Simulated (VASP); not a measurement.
Here is a VASP 6.6.1 calculation.

INCAR

```
PREC = Accurate
ENCUT = 520
EDIFF = 1E-6
ISMEAR = 0
SIGMA = 0.05
LREAL = F
LASPH = T
NELM = 120
ALGO = Normal
ISIF = 2
LWAVE = F
LCHARG = F
LDIPOL = T
IDIPOL = 3
DIPOL = 0.5 0.5 0.410
GGA = PE
IVDW = 12
NBANDS = 50
GGA_COMPAT = F
NELMDL = -8
```

File KPOINTS:

```
regular mesh
0
Gamma
  7 7 1
```

The input POSCAR:

```
SnO
1.0
    3.8201713480      0.0000000000      0.0000000000
    0.0000000000      3.8201713480      0.0000000000
    0.0000000000      0.0000000000     22.2260704682
Sn O
4 4
Direct
    0.5000000000      0.0000000000      0.2024649389
    0.0000000000      0.5000000000      0.3087408771
    0.0000000000      0.5000000000      0.5103747352
    0.5000000000      0.0000000000      0.6166484494
    0.0000000000      0.0000000000      0.2556003674
    0.5000000000      0.5000000000      0.2556003674
    0.5000000000      0.5000000000      0.5635156069
    0.0000000000      0.0000000000      0.5635156069
```

Potentials or basis: VASP PAW PBE potentials, release 64 (Sn_d, O).

Command:

```sh
$ cat potpaw_PBE.64/Sn_d/POTCAR potpaw_PBE.64/O/POTCAR > POTCAR
$ mpirun -np 1 vasp_std > vasp.out
```

Predict the dispersion energy per atom.

-0.152 eV.

Estimate the largest force.

0.097 eV/Å.

Forces on the atoms (eV/Å):
```
Sn   0.000  0.000 -0.097
Sn   0.000  0.000  0.096
Sn   0.000  0.000 -0.096
Sn   0.000  0.000  0.097
O    0.000  0.000  0.001
O    0.000  0.000  0.001
O    0.000  0.000 -0.001
O    0.000  0.000 -0.001
```

The PBE+D3(BJ) single point behind this (8 atoms in its input) took 4.8 min of wall time on one MPI rank of virtual AMD Turin. The host was shared with other jobs, which can slow a run.
